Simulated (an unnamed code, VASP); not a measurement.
**GaN: VASP beside the unnamed code**

File INCAR:

```
SYSTEM = GaN
  PREC = Accurate
  ENCUT = 520
  EDIFF = 1E-6
  ISMEAR = 0
  SIGMA = 0.05
  LREAL = .FALSE.
  LASPH = .TRUE.
  NELM = 100
  ALGO = Normal
  ISIF = 2
  LWAVE = .FALSE.
  LCHARG = .TRUE.
  GGA = PE
  LELF = .TRUE.
  LVHAR = .TRUE.
  NBANDS = 46
```

KPOINTS

```
Automatic mesh
0
G
  10 10 3
  0 0 0
```

POSCAR

```
GaN
1.0
   -3.2184289111      0.0000000000      0.0000000000
   -1.6092144555     -2.7872411973      0.0000000000
    0.0000000000      0.0000000000     11.4860608832
Ga N
4 4
Direct
    0.3333333333      0.3333333333      0.1422501968
    0.3333333333      0.3333333333      0.5987191721
    0.6666666667      0.6666666667      0.8269536598
    0.6666666667      0.6666666667      0.3704846845
    0.3333333333      0.3333333333      0.7706877538
    0.3333333333      0.3333333333      0.3142187785
    0.6666666667      0.6666666667      0.0859842908
    0.6666666667      0.6666666667      0.5424532661
```

Input for the unnamed code:

```yaml
crystal:
  lattice:
    - [-3.2184289111, 0.0, 0.0]
    - [-1.6092144555, -2.7872411973, 0.0]
    - [0.0, 0.0, 11.4860608832]
  atoms:
    - { symbol: Ga, position: [0.3333333333, 0.3333333333, 0.1422501968] }
    - { symbol: Ga, position: [0.3333333333, 0.3333333333, 0.5987191721] }
    - { symbol: Ga, position: [0.6666666667, 0.6666666667, 0.8269536598] }
    - { symbol: Ga, position: [0.6666666667, 0.6666666667, 0.3704846845] }
    - { symbol: "N", position: [0.3333333333, 0.3333333333, 0.7706877538] }
    - { symbol: "N", position: [0.3333333333, 0.3333333333, 0.3142187785] }
    - { symbol: "N", position: [0.6666666667, 0.6666666667, 0.0859842908] }
    - { symbol: "N", position: [0.6666666667, 0.6666666667, 0.5424532661] }
basis:
  ecutwfc: 420
kpoints:
  mp_grid: { grid: [10, 10, 3] }
hamiltonian:
  xc: pbe
scf:
  occupations: { method: gaussian, width: 0.05 }
output:
  forces: true
  stress: true
  eigenvalues: true
```

Alike in both runs: task single point; functional PBE; k mesh 10 × 10 × 3; occupations gaussian, width 0.05 eV; no spin polarisation.

```csv
,VASP,unnamed code
version,VASP 6.6.1,unnamed code
potentials or method,"VASP PAW PBE potentials, release 64 (Ga_d, N), cutoff 520 eV","scalar-relativistic, plane waves, PAW"
valence electrons in the cell,72,72
```

VASP gave:

```
gap on the k mesh at the Fermi level (eV)                     : none
pressure (GPa)                                                : -2.8
traceless stress, the component that is largest in VASP (GPa) : -4.23
rms of the force components (eV/Å)                            : 0.608
```

Problem. Estimate the unnamed code's values.

Solution. gap on the k mesh at the Fermi level (eV): none; pressure (GPa): -2.9; traceless stress, the component that is largest in VASP (GPa): -4.15; rms of the force components (eV/Å): 0.607.

Atom by atom the forces differ by 0.005 eV/Å (rms over components). A gap of «none» marks a metal or a gap that the smearing closes.

Cost of the runs:

- unnamed code: 7.6 s of wall time on 2 threads of an Arm Neoverse V1, started by `dft run input.yaml --threads 2 --pin off --max-ram 5120MiB --backend cpu --events-out ev --progress --plain --runs-dir out`.

Each time is that of a single run on a shared host, so it is rough. A time includes anything else that the run computed. The unnamed code was a development build. These times show the scale of the cost.
